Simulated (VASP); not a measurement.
Input of a VASP 6.6.1 run:

The input INCAR:

```
ALGO = Normal ; EDIFF = 1E-6
EDIFFG = -0.01 ; ENCUT = 600
GGA = PS ; IBRION = 2
ISIF = 4 ; ISMEAR = 0
LASPH = True ; LCHARG = False
LREAL = False ; LWAVE = False
NELM = 100 ; NSW = 50
PREC = Accurate ; SIGMA = 0.1
```

The input KPOINTS:

```
k-points
0
Gamma
  12 12 6
```

Contents of POSCAR:

```
V2N3
1.0
    2.8073114280      0.0000000000      0.0000000000
   -1.4036557140      2.4312030130      0.0000000000
    0.0000000000      0.0000000000      6.2577078950
V N
2 3
Direct
    0.6666666667      0.3333333333      0.3021155165
    0.3333333333      0.6666666667      0.6978844835
    0.0000000000      0.0000000000      0.5000000000
    0.0000000000      0.0000000000      0.1074399106
    0.0000000000      0.0000000000      0.8925600894
```

Potentials or basis: VASP PAW PBE potentials, release 64 (V_sv, N).

Command:

```console
$ cat potpaw_PBE.64/V_sv/POTCAR potpaw_PBE.64/N/POTCAR > POTCAR
$ mpirun -np 1 vasp_std > vasp.out
```

(1) What does it give for the band gap on the k mesh?

Answers

(1) zero (an odd number of electrons rules out a gap without spin polarisation).

Caveat: the run has no spin polarisation.

Time and hardware: the PBEsol cell relaxation behind this (5 atoms in its input) took 3.1 min of wall time on one MPI rank of Intel Xeon 6975P-C (Granite Rapids). The host was shared with other jobs.
